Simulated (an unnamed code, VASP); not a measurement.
# Two plane-wave programs on Cu12H

```
CELL_PARAMETERS angstrom
5.03783 0.00000 0.00000
0.00000 5.03783 0.00000
0.00000 0.00000 20.66228
ATOMIC_POSITIONS crystal
Cu 0.25000 0.25000 0.19359
Cu 0.25000 0.75000 0.19359
Cu 0.75000 0.25000 0.19359
Cu 0.75000 0.75000 0.19359
Cu 0.00000 0.00000 0.27979
Cu 0.00000 0.50000 0.27979
Cu 0.50000 0.00000 0.27979
Cu 0.50000 0.50000 0.27979
Cu 0.25000 0.25000 0.36599
Cu 0.25000 0.75000 0.36599
Cu 0.75000 0.25000 0.36599
Cu 0.75000 0.75000 0.36599
H 0.25000 0.41667 0.51603
```

Alike in both runs: task single point; functional PBE; dispersion D3(BJ); k mesh 5 × 5 × 1; occupations gaussian, width 0.1 eV; no spin polarisation.

|  | VASP | unnamed code |
| --- | --- | --- |
| version | VASP 6.6.1 | unnamed code |
| potentials or method | VASP PAW PBE potentials, release 64 (Cu, H) | scalar-relativistic, plane waves, PAW |
| plane-wave cutoff (eV) | 520 | 420 |
| valence electrons in the cell | 133 | 229 |

|  | VASP | unnamed code | unnamed code less VASP |
| --- | --- | --- | --- |
| gap on the k mesh at the Fermi level (eV) | none | none | - |
| rms of the force components (eV/Å) | 0.173 | 0.168 | -0.0051 |

Atom by atom the forces differ by 0.015 eV/Å (rms over components). A gap of «none» marks a metal or a gap that the smearing closes. VASP's potentials hold 133 valence electrons a cell and the unnamed code's 229, so a difference there can come from the potentials and not from the codes.

Run times:

- unnamed code: 37 s of wall time on 4 threads of an Arm Neoverse V1, started by `dft run input.yaml --threads 4 --pin off --max-ram 12288MiB --backend cpu --events-out ev --progress --plain --runs-dir out`.

Each run was timed once on a shared host, so it is rough. A time includes anything else that the run computed. The unnamed code was a development build. These times show the scale of the cost.
